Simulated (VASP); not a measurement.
A run of VASP 6.6.1 is set up as follows.

INCAR

```
SYSTEM = BaTiO3
ALGO = Normal
EDIFF = 1E-7
EDIFFG = -0.02
ENCUT = 520
GGA = PE
IBRION = 2
ISIF = 2
ISMEAR = -1
LASPH = .True.
LCHARG = .False.
LREAL = .False.
LWAVE = .False.
NELM = 60
NSW = 80
PREC = Accurate
SIGMA = 0.02
```

KPOINTS

```
k-points
0
Gamma
  8 8 8
  0 0 0
```

The input POSCAR:

```
BaTiO3
1.0
    2.8463939388      1.6433663068      2.3330816787
   -2.8463939388      1.6433663068      2.3330816787
    0.0000000000     -3.2867326135      2.3330816787
Ba Ti O
1 1 3
Direct
   -0.0019543295     -0.0019543295     -0.0019543295
    0.4863644942      0.4863644942      0.4863644942
    0.5100996181      0.5100996181      0.0166905991
    0.0166905991      0.5100996181      0.5100996181
    0.5100996181      0.0166905991      0.5100996181
```

Potentials or basis: VASP PAW PBE potentials, release 64 (Ba_sv, Ti_sv, O).

Run with:

```bash
$ cat potpaw_PBE.64/Ba_sv/POTCAR potpaw_PBE.64/Ti_sv/POTCAR potpaw_PBE.64/O/POTCAR > POTCAR
$ mpirun -np 1 vasp_std > vasp.out
```

Q: What does it give for the energy gained by relaxing?

A: 0.4 meV/atom.

Q: Estimate the band gap on the k mesh.

A: 2.36 eV (least direct gap 2.79 eV).

Stress tensor (GPa, compression positive):
```
3.39 0.00 0.00
0.00 3.39 0.00
0.00 0.00 3.55
```

Caveat: spin-orbit coupling is left out, which moves the levels of the heavy elements. A k mesh can miss the band edges.

Run time: the PBE relaxation behind this (5 atoms in its input) took 1.9 min of wall time on one MPI rank of AMD EPYC 9R45 (Zen 5). The host was shared, so the time is rough.
